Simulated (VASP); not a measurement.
Crystal: InGaSe.

```
CELL_PARAMETERS angstrom
-2.04558 2.52639 3.35487
2.04558 -2.52639 3.35487
2.04558 2.52639 -3.35487
ATOMIC_POSITIONS crystal
In 0.50000 0.00000 0.50000
Ga 0.00000 0.00000 0.00000
Se 0.00000 0.50000 0.50000
```

The cell was generated, and may not be a known phase.

* Program: VASP 6.6.1
* Task: relaxation of cell and atoms
* Functional: PBE
* Potentials or basis: VASP PAW PBE potentials, release 64 (In_d, Ga_d, Se)
* Cutoff: 500 eV
* k mesh: 4 × 4 × 4
* Occupations: gaussian, width 0.15 eV
* Spin: no spin polarisation

At the start: pressure 32.0 GPa; volume 23.12 Å³/atom.

Question: Where does the relaxation end?

Answer: Over 10 steps the energy falls by 1207.9 meV/atom and the volume is 30.83 Å³/atom (+33.3 %); space group Immm (No. 71, to 0.1 Å) before and after.

The path:
```tsv
step	energy change (eV)	largest force (eV/Å)	pressure (GPa)	volume (Å³)
1	0.0000	0.0000	32.02	69.35
2	-2.9439	0.0000	-4.68	121.56
3	-3.5535	0.0000	-0.20	96.31
4	-3.5543	0.0000	-0.94	98.26
5	-3.5558	0.0000	-0.58	97.31
6	-3.5936	0.0000	-0.51	95.96
7	-3.6154	0.0000	-0.27	94.27
8	-3.6164	0.0000	-0.18	93.84
9	-3.6227	0.0000	-0.16	92.96
10	-3.6237	0.0000	-0.12	92.48
```

Final structure:
```cif
data_structure
_symmetry_space_group_name_H-M 'P 1'
_symmetry_Int_Tables_number 1
_cell_length_a 4.9575
_cell_length_b 4.9575
_cell_length_c 4.9575
_cell_angle_alpha 115.609
_cell_angle_beta 110.977
_cell_angle_gamma 102.110
_cell_volume 92.48
loop_
_atom_site_label
_atom_site_type_symbol
_atom_site_fract_x
_atom_site_fract_y
_atom_site_fract_z
_atom_site_occupancy
In1 In 0.50000 0.00000 0.50000 1
Ga1 Ga 0.00000 0.00000 0.00000 1
Se1 Se 0.00000 0.50000 0.50000 1
```

Caveat: the k points lie up to 0.39 Å⁻¹ apart in the final cell, too coarse for converged energies and pressures of a metal; the volume moved by over 15 % at a fixed basis, so the end points are rough.

The PBE cell relaxation behind this (3 atoms in its input) took 3 min of wall time on one MPI rank of Intel Xeon 8481C. Command: `mpirun -np 1 vasp_std > vasp.out`. The host was shared with other jobs.
